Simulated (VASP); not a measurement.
# SnSe2 (P-3m1) in VASP: further runs

SnSe2 is run at these levels: PBE, HSE06; tasks: single point.

All numbers are computed with VASP 6.6.1; they aren't measurements. Logs are shortened: lines on timing, memory, paths and dates and some standing lists are left out, and cuts for length are marked.

## 1. The cell of the first run

It takes space group P-3m1 (No. 164, trigonal). Conventional cell: a = 3.825 Å, b = 3.825 Å, c = 6.227 Å, α = 90.00°, β = 90.00°, γ = 120.00°. Within 3.6 Å of Sn (site symmetry -3m) lie 6 Se at 2.71 Å. Se (site symmetry 3m) has 3 Sn at 2.71 Å within 3.6 Å.

## 2. Single point, PBE

The input, INCAR:

```
SYSTEM = SnSe2
ALGO = Normal ; EDIFF = 1E-6
ENCUT = 500 ; GGA = PE
GGA_COMPAT = .FALSE. ; ISIF = 2
ISMEAR = -5 ; LASPH = .TRUE.
LCHARG = .FALSE. ; LREAL = .FALSE.
LWAVE = .FALSE. ; NBANDS = 20
NELM = 120 ; PREC = Accurate
SIGMA = 0.1
```

The input, KPOINTS:

```
k-points
0
G
  6 6 4
  0 0 0
```

The input, POSCAR:

```
SnSe2
1.0
    3.8251493285      0.0000000000      0.0000000000
   -1.9125746643      3.3126764918      0.0000000000
    0.0000000000      0.0000000000      6.2270790148
Sn Se
1 2
Direct
    0.0000000000      0.0000000000      0.0000000000
    0.3333333333      0.6666666667      0.2530782257
    0.6666666667      0.3333333333      0.7469217743
```

Potentials or basis: VASP PAW PBE potentials, release 64 (Sn_d, Se).

Run with:

```console
> cat potpaw_PBE.64/Sn_d/POTCAR potpaw_PBE.64/Se/POTCAR > POTCAR
> mpirun -np 1 vasp_std > vasp.out
```

OUTCAR:

```text
SYSTEM = SnSe2
   EDIFF = 1E-6
   ENCUT = 500
   GGA = PE
   ISIF = 2
   ISMEAR = -5
   LASPH = .TRUE.
   LREAL = .FALSE.
   NELM = 120
   PREC = Accurate

 ion  position               nearest neighbor table
   1  0.000  0.000  0.000-   2 2.71   3 2.71   3 2.71   2 2.71   3 2.71   2 2.71
   2  0.333  0.667  0.253-   1 2.71   1 2.71   1 2.71
   3  0.667  0.333  0.747-   1 2.71   1 2.71   1 2.71

  LATTYP: Found a hexagonal cell.
 ALAT       =     3.8251493285
 C/A-ratio  =     1.6279309590

  Lattice vectors:

 A1 = (   3.8251493285,   0.0000000000,   0.0000000000)
 A2 = (  -1.9125746643,   3.3126764918,   0.0000000000)
 A3 = (   0.0000000000,   0.0000000000,   6.2270790148)

Analysis of symmetry for initial positions (statically):
=====================================================================
 Subroutine PRICEL returns:
 Original cell was already a primitive cell.

 Routine SETGRP: Setting up the symmetry group for a
 hexagonal supercell.

 Subroutine GETGRP returns: Found 12 space group operations
 (whereof 12 operations were pure point group operations)
 out of a pool of 24 trial point group operations.

The static configuration has the point symmetry D_3d.

Analysis of symmetry for dynamics (positions and initial velocities):
=====================================================================
 Subroutine PRICEL returns:
 Original cell was already a primitive cell.

 Routine SETGRP: Setting up the symmetry group for a
 hexagonal supercell.

 Subroutine GETGRP returns: Found 12 space group operations
 (whereof 12 operations were pure point group operations)
 out of a pool of 24 trial point group operations.

The dynamic configuration has the point symmetry D_3d.

 Subroutine INISYM returns: Found 12 space group operations
 (whereof 12 operations are pure point group operations),
 and found     1 'primitive' translations

----------------------------------------------------------------------------------------

                                     Primitive cell

  volume of cell :      78.9063

  direct lattice vectors                    reciprocal lattice vectors
     3.825149328  0.000000000  0.000000000     0.261427702  0.150935354  0.000000000
    -1.912574664  3.312676492  0.000000000     0.000000000  0.301870709  0.000000000
     0.000000000  0.000000000  6.227079015     0.000000000  0.000000000  0.160588937

  length of vectors
     3.825149328  3.825149329  6.227079015     0.301870709  0.301870709  0.160588937

  position of ions in fractional coordinates (direct lattice)
     0.000000000  0.000000000  0.000000000
     0.333333333  0.666666667  0.253078226
     0.666666667  0.333333333  0.746921774

  ion indices of the primitive-cell ions
   primitive index   ion index
                 1           1
                 2           2
                 3           3

----------------------------------------------------------------------------------------

 KPOINTS: k-points

Automatic generation of k-mesh.
 Grid dimensions read from file:
 generate k-points for:    6    6    4

 Generating k-lattice:

  Cartesian coordinates                     Fractional coordinates (reciprocal lattice)
     0.043571284  0.025155892  0.000000000     0.166666667 -0.000000000  0.000000000
     0.000000000  0.050311785  0.000000000     0.000000000  0.166666667  0.000000000
     0.000000000  0.000000000  0.040147234     0.000000000  0.000000000  0.250000000

  Length of vectors
     0.050311785  0.050311785  0.040147234

  Shift w.r.t. Gamma in fractional coordinates (k-lattice)
     0.000000000  0.000000000  0.000000000

 TETIRR: Found    182 inequivalent tetrahedra from      864

 Subroutine IBZKPT returns following result:
 ===========================================

 Found     24 irreducible k-points:

 Following reciprocal coordinates:
            Coordinates               Weight
  0.000000  0.000000  0.000000      1.000000
  0.166667  0.000000  0.000000      6.000000
  0.333333  0.000000  0.000000      6.000000
  0.500000 -0.000000  0.000000      3.000000
  0.166667  0.166667  0.000000      6.000000
  0.333333  0.166667  0.000000     12.000000
[... 16 lines left out ...]
  0.333333  0.166667  0.500000     12.000000
  0.333333  0.333333  0.500000      2.000000
   k-points           NKPTS =     24   k-points in BZ     NKDIM =     24   number of bands    NBANDS=     20
   number of dos      NEDOS =    301   number of ions     NIONS =      3
   total plane-waves  NPLWV =  37632
   dimension x,y,z NGX =    28 NGY =   28 NGZ =   48
   dimension x,y,z NGXF=    56 NGYF=   56 NGZF=   96
   ions per type =               1   2
   NGX,Y,Z   is equivalent  to a cutoff of  12.17, 12.17, 12.81 a.u.
   NGXF,Y,Z  is equivalent  to a cutoff of  24.34, 24.34, 25.63 a.u.
 SYSTEM =  SnSe2
   PREC   = accura    normal or accurate (medium, high low for compatibility)
   ISTART =      0    job   : 0-new  1-cont  2-samecut
   ICHARG =      2    charge: 1-file 2-atom 10-const
   ISPIN  =      1    spin polarized calculation?
   LNONCOLLINEAR =      F non collinear calculations
   LSORBIT =      F    spin-orbit coupling
   LASPH  =      T    aspherical Exc in radial PAW
   ENCUT  =  500.0 eV  36.75 Ry    6.06 a.u.   6.97  6.97 11.35*2*pi/ulx,y,z
   NELM   =    120;   NELMIN=  2; NELMDL= -5     # of ELM steps
   EDIFF  = 0.1E-05   stopping-criterion for ELM
   LREAL  =      F    real-space projection
   EDIFFG = 0.1E-04   stopping-criterion for IOM
   NSW    =      0    number of steps for IOM
   IBRION =     -1    ionic relax: 0-MD 1-quasi-New 2-CG
   NFREE  =      0    steps in history (QN), initial steepest desc. (CG)
   ISIF   =      2    stress and relaxation
   ISYM   =      2    0-nonsym 1-usesym 2-fastsym
   POTIM  = 0.5000    time-step for ionic-motion
   TEBEG  =    0.0;   TEEND  =   0.0 temperature during run
   PSTRESS=    0.0 pullay stress
   NELECT =      26.0000    total number of electrons
   NUPDOWN=      -1.0000    fix difference up-down
   EMIN   =  10.00;   EMAX   =-10.00  energy-range for DOS
   EFERMI =   0.00;   METHOD = LEGACY
   ISMEAR =    -5;   SIGMA  =   0.10  broadening in eV -4-tet -1-fermi 0-gaus
   EFERMI_NEDOS =   21; number of points for ismear=-14 and -15
   IALGO  =     38    algorithm
   IMIX   =      4    mixing-type and parameters
     AMIX     =   0.40;   BMIX     =  1.00
     AMIX_MAG =   1.60;   BMIX_MAG =  1.00
  volume/ion in A,a.u.               =      26.30       177.50
  Fermi-wavevector in a.u.,A,eV,Ry     =   1.130738  2.136785 17.395982  1.278569
  Thomas-Fermi vector in A             =   2.267435
   LORBIT       =      0    0 simple, 1 ext, 2 COOP (PROOUT), +10 PAW based schemes
   GGA     = PE    functional components
   LHFCALC =     F    Hartree Fock is set to
   AEXX    =    0.0000 exact exchange contribution
   IVDW    =     0    specifies the selected vdW correction
   LEPSILON=     F    determine dielectric tensor
   LRPA    =     F    only Hartree local field effects (RPA)
 non-spin polarized calculation
 Fermi weights with tetrahedron method with Bloechl corrections
  energy-cutoff  :      500.00
  volume of cell :       78.91
 maximum number of plane-waves:      2020
   NGX = 13   NGY = 13   NGZ = 23

 number of electron      26.0000000 magnetization

 Free energy of the ion-electron system (eV)
  ---------------------------------------------------
  ext. energy  EPLUGINS =         0.00000000
  ---------------------------------------------------
  free energy    TOTEN  =       -11.81276324 eV

  energy without entropy =      -11.81276324  energy(sigma->0) =      -11.81276324

 E-fermi :   3.9479     XC(G=0):  -9.3734

 val. band max:        3.8922525413   @ k =   0.1667   0.0000   0.0000
 cond. band min:       4.6789611875   @ k =   0.5000  -0.0000   0.5000
 fundamental gap:      0.7867086461
 Fermi energy:         3.9479331912

 k-point     1 :       0.0000    0.0000    0.0000
  band No.  band energies     occupation
      1     -17.2886      2.00000
      2     -17.2886      2.00000
      3     -17.2529      2.00000
      4     -17.2407      2.00000
      5     -17.2407      2.00000
      6      -9.8292      2.00000
[... 12 lines left out ...]
     19      12.9312      0.00000
     20      12.9312      0.00000

 k-point     2 :       0.1667    0.0000    0.0000
  band No.  band energies     occupation
      1     -17.3000      2.00000
      2     -17.2798      2.00000
      3     -17.2487      2.00000
      4     -17.2436      2.00000
      5     -17.2392      2.00000
      6      -9.5636      2.00000
[... 12 lines left out ...]
     19      12.1865      0.00000
     20      13.2083      0.00000

 k-point     3 :       0.3333    0.0000    0.0000
  band No.  band energies     occupation
      1     -17.3263      2.00000
      2     -17.2694      2.00000
      3     -17.2585      2.00000
      4     -17.2287      2.00000
      5     -17.2275      2.00000
      6      -8.8592      2.00000
[... 12 lines left out ...]
     19      12.9449      0.00000
     20      13.7018      0.00000

 k-point     4 :       0.5000   -0.0000    0.0000
  band No.  band energies     occupation
      1     -17.3402      2.00000
      2     -17.2678      2.00000
      3     -17.2631      2.00000
      4     -17.2197      2.00000
      5     -17.2189      2.00000
      6      -8.2564      2.00000
[... 12 lines left out ...]
     19      13.8498      0.00000
     20      14.5455      0.00000

 k-point     5 :       0.1667    0.1667    0.0000
  band No.  band energies     occupation
      1     -17.3132      2.00000
      2     -17.2771      2.00000
      3     -17.2514      2.00000
      4     -17.2418      2.00000
      5     -17.2272      2.00000
      6      -9.0728      2.00000
[... 12 lines left out ...]
     19      10.9925      0.00000
     20      14.0412      0.00000
[... 353 lines left out ...]
      6      -8.1589      2.00000
[... 12 lines left out ...]
     19      13.5379      0.00000
     20      14.5504      0.00000

 k-point    22 :       0.1667    0.1667    0.5000
  band No.  band energies     occupation
      1     -17.3134      2.00000
      2     -17.2771      2.00000
      3     -17.2514      2.00000
      4     -17.2417      2.00000
      5     -17.2272      2.00000
      6      -8.9122      2.00000
[... 12 lines left out ...]
     19      11.9646      0.00000
     20      13.0872      0.00000

 k-point    23 :       0.3333    0.1667    0.5000
  band No.  band energies     occupation
      1     -17.3264      2.00000
      2     -17.2792      2.00000
      3     -17.2551      2.00000
      4     -17.2307      2.00000
      5     -17.2190      2.00000
      6      -8.2182      2.00000
[... 12 lines left out ...]
     19      12.3261      0.00000
     20      13.6802      0.00000

 k-point    24 :       0.3333    0.3333    0.5000
  band No.  band energies     occupation
      1     -17.3046      2.00000
      2     -17.3046      2.00000
      3     -17.2396      2.00000
      4     -17.2396      2.00000
      5     -17.2222      2.00000
      6      -7.8182      2.00000
[... 12 lines left out ...]
     19      13.0859      0.00000
     20      13.0958      0.00000

------------------------ aborting loop because EDIFF is reached ----------------------------------------

  FORCE on cell =-STRESS in cart. coord.  units (eV):
  Direction    XX          YY          ZZ          XY          YZ          ZX
  --------------------------------------------------------------------------------------
  -------------------------------------------------------------------------------------
  Total        1.4804207      1.4804207      1.4809693     -0.0000000      0.0000000     -0.0000000
  in kB       30.0596520     30.0596520     30.0707904     -0.0000000      0.0000000     -0.0000000
  external PRESSURE =      30.0633648 kB  Pullay stress =       0.0000000 kB

 VOLUME and BASIS-vectors are now :
 -----------------------------------------------------------------------------
  energy-cutoff  :      500.00
  volume of cell :       78.91
      direct lattice vectors                 reciprocal lattice vectors
     3.825149328  0.000000000  0.000000000     0.261427702  0.150935354  0.000000000
    -1.912574664  3.312676492  0.000000000     0.000000000  0.301870709  0.000000000
     0.000000000  0.000000000  6.227079015     0.000000000  0.000000000  0.160588937

 POSITION                                       TOTAL-FORCE (eV/Angst)
 -----------------------------------------------------------------------------------
      0.00000      0.00000      0.00000        -0.000000      0.000000     -0.000000
     -0.00000      2.20845      1.57594         0.000000      0.000000      0.261658
      1.91257      1.10423      4.65114        -0.000000     -0.000000     -0.261658
 -----------------------------------------------------------------------------------
    total drift:                                0.000000      0.000000      0.000000

  FREE ENERGIE OF THE ION-ELECTRON SYSTEM (eV)
  ---------------------------------------------------
  free  energy   TOTEN  =       -11.8127632356 eV

  energy  without entropy=      -11.8127632356  energy(sigma->0) =      -11.81276324
```

It took 36 s on 1 thread of Intel Xeon 8481C, shared host; peak memory 0.2 GiB.

Results:

| Property | Result |
| --- | --- |
| Free energy | -11.8128 eV |
| Pressure | 3.0 GPa |
| Largest force | 0.262 eV/Å |
| Band gap on the k mesh | 0.79 eV (least direct gap 1.12 eV) |

Forces on the atoms (eV/Å):
```
Sn   0.000  0.000  0.000
Se   0.000  0.000  0.262
Se   0.000  0.000 -0.262
```

Caveat: the cell stands under pressure; semilocal functionals underestimate gaps, and a narrow one can read as zero; spin-orbit coupling is left out, which moves the levels of the heavy elements; this functional lacks dispersion, which binds layers or chains, so the pressure and a relaxed spacing across them are unreliable. A k mesh can miss the band edges.

## 3. Single point, PBE

The input, INCAR:

```
SYSTEM = SnSe2
ALGO = Normal
EDIFF = 1E-6
ENCUT = 500
GGA = PE
GGA_COMPAT = .False.
ISIF = 2
ISMEAR = 0
LASPH = .True.
LCHARG = .False.
LREAL = .False.
LWAVE = .False.
NBANDS = 20
NELM = 120
PREC = Accurate
SIGMA = 0.01
```

The input, KPOINTS:

```
k-points
0
Gamma
  6 6 4
  0 0 0
```

POSCAR is that of step 2.

Potentials or basis: VASP PAW PBE potentials, release 64 (Sn_d, Se).

Run with:

```console
> cat potpaw_PBE.64/Sn_d/POTCAR potpaw_PBE.64/Se/POTCAR > POTCAR
> mpirun -np 1 vasp_std > vasp.out
```

OUTCAR:

```text
SYSTEM = SnSe2
   EDIFF = 1E-6
   ENCUT = 500
   GGA = PE
   ISIF = 2
   ISMEAR = 0
   LASPH = .True.
   LREAL = .False.
   NELM = 120
   PREC = Accurate

 ion  position               nearest neighbor table
   1  0.000  0.000  0.000-   2 2.71   3 2.71   3 2.71   2 2.71   3 2.71   2 2.71
   2  0.333  0.667  0.253-   1 2.71   1 2.71   1 2.71
   3  0.667  0.333  0.747-   1 2.71   1 2.71   1 2.71

  LATTYP: Found a hexagonal cell.
 ALAT       =     3.8251493285
 C/A-ratio  =     1.6279309590

  Lattice vectors:

 A1 = (   3.8251493285,   0.0000000000,   0.0000000000)
 A2 = (  -1.9125746643,   3.3126764918,   0.0000000000)
 A3 = (   0.0000000000,   0.0000000000,   6.2270790148)

Analysis of symmetry for initial positions (statically):
=====================================================================
 Subroutine PRICEL returns:
[... 166 lines left out ...]
  ext. energy  EPLUGINS =         0.00000000
  ---------------------------------------------------
  free energy    TOTEN  =       -11.81276324 eV

  energy without entropy =      -11.81276324  energy(sigma->0) =      -11.81276324

 E-fermi :   3.9479     XC(G=0):  -9.3734

 val. band max:        3.8922525413   @ k =   0.1667   0.0000   0.0000
 cond. band min:       4.6789611875   @ k =   0.5000  -0.0000   0.5000
 fundamental gap:      0.7867086462
 Fermi energy:         3.9479331912

 k-point     1 :       0.0000    0.0000    0.0000
  band No.  band energies     occupation
      1     -17.2886      2.00000
      2     -17.2886      2.00000
      3     -17.2529      2.00000
      4     -17.2407      2.00000
      5     -17.2407      2.00000
      6      -9.8292      2.00000
[... 541 lines left out ...]
     19      13.0859      0.00000
     20      13.0958      0.00000

------------------------ aborting loop because EDIFF is reached ----------------------------------------

  FORCE on cell =-STRESS in cart. coord.  units (eV):
  Direction    XX          YY          ZZ          XY          YZ          ZX
  --------------------------------------------------------------------------------------
  -------------------------------------------------------------------------------------
  Total        1.4804207      1.4804207      1.4809693     -0.0000000      0.0000000     -0.0000000
  in kB       30.0596520     30.0596520     30.0707905     -0.0000000      0.0000000     -0.0000000
  external PRESSURE =      30.0633648 kB  Pullay stress =       0.0000000 kB

 VOLUME and BASIS-vectors are now :
 -----------------------------------------------------------------------------
  energy-cutoff  :      500.00
  volume of cell :       78.91
      direct lattice vectors                 reciprocal lattice vectors
     3.825149328  0.000000000  0.000000000     0.261427702  0.150935354  0.000000000
    -1.912574664  3.312676492  0.000000000     0.000000000  0.301870709  0.000000000
     0.000000000  0.000000000  6.227079015     0.000000000  0.000000000  0.160588937

 POSITION                                       TOTAL-FORCE (eV/Angst)
 -----------------------------------------------------------------------------------
      0.00000      0.00000      0.00000        -0.000000      0.000000     -0.000000
     -0.00000      2.20845      1.57594         0.000000     -0.000000      0.261658
      1.91257      1.10423      4.65114         0.000000      0.000000     -0.261658
 -----------------------------------------------------------------------------------
    total drift:                                0.000000      0.000000      0.000000

  FREE ENERGIE OF THE ION-ELECTRON SYSTEM (eV)
  ---------------------------------------------------
  free  energy   TOTEN  =       -11.8127632356 eV

  energy  without entropy=      -11.8127632356  energy(sigma->0) =      -11.81276324
```

stdout:

```text
POSCAR found type information on POSCAR SnSe
 POSCAR found :  2 types and       3 ions
 scaLAPACK will be used
 LDA part: xc-table for (Slater+PW92), standard interpolation
 POSCAR, INCAR and KPOINTS ok, starting setup
 FFT: planning ... GRIDC
 FFT: planning ... GRID_SOFT
 FFT: planning ... GRID
 WAVECAR not read
 entering main loop
```

Wall time 24 s (1 thread of Intel Xeon (Emerald Rapids), shared host); peak memory 0.2 GiB.

Results:

* Free energy: -11.8128 eV
* Pressure: 3.0 GPa
* Largest force: 0.262 eV/Å
* Band gap on the k mesh: 0.79 eV (least direct gap 1.12 eV)

Forces on the atoms (eV/Å):
```
Sn   0.000  0.000  0.000
Se   0.000  0.000  0.262
Se   0.000  0.000 -0.262
```

Levels at points of the mesh, in eV from the valence-band top:
| k point | band 9 | band 10 | band 11 | band 12 | band 13 | band 14 | band 15 | band 16 | band 17 | band 18 |
| --- | --- | --- | --- | --- | --- | --- | --- | --- | --- | --- |
| (0.00, 0.00, 0.00) | -0.52 | -0.52 | -0.25 | -0.25 | -0.07 | 1.05 | 3.11 | 4.70 | 4.70 | 8.09 |
| (0.50, 0.00, 0.00) | -4.27 | -2.84 | -2.42 | -1.20 | -0.22 | 1.20 | 3.80 | 5.37 | 5.43 | 6.93 |
| (0.00, 0.00, 0.50) | -2.04 | -0.61 | -0.61 | -0.09 | -0.09 | 2.49 | 3.03 | 4.44 | 4.44 | 7.98 |
| (0.50, 0.00, 0.50) | -4.72 | -2.25 | -1.94 | -0.78 | -0.61 | 0.79 | 4.21 | 4.77 | 5.84 | 6.18 |

Caveat: the cell stands under pressure; semilocal functionals underestimate gaps, and a narrow one can read as zero; spin-orbit coupling is left out, which moves the levels of the heavy elements; this functional lacks dispersion, which binds layers or chains, so the pressure and a relaxed spacing across them are unreliable. A k mesh can miss the band edges.

(Continued in part 2 of 2.)
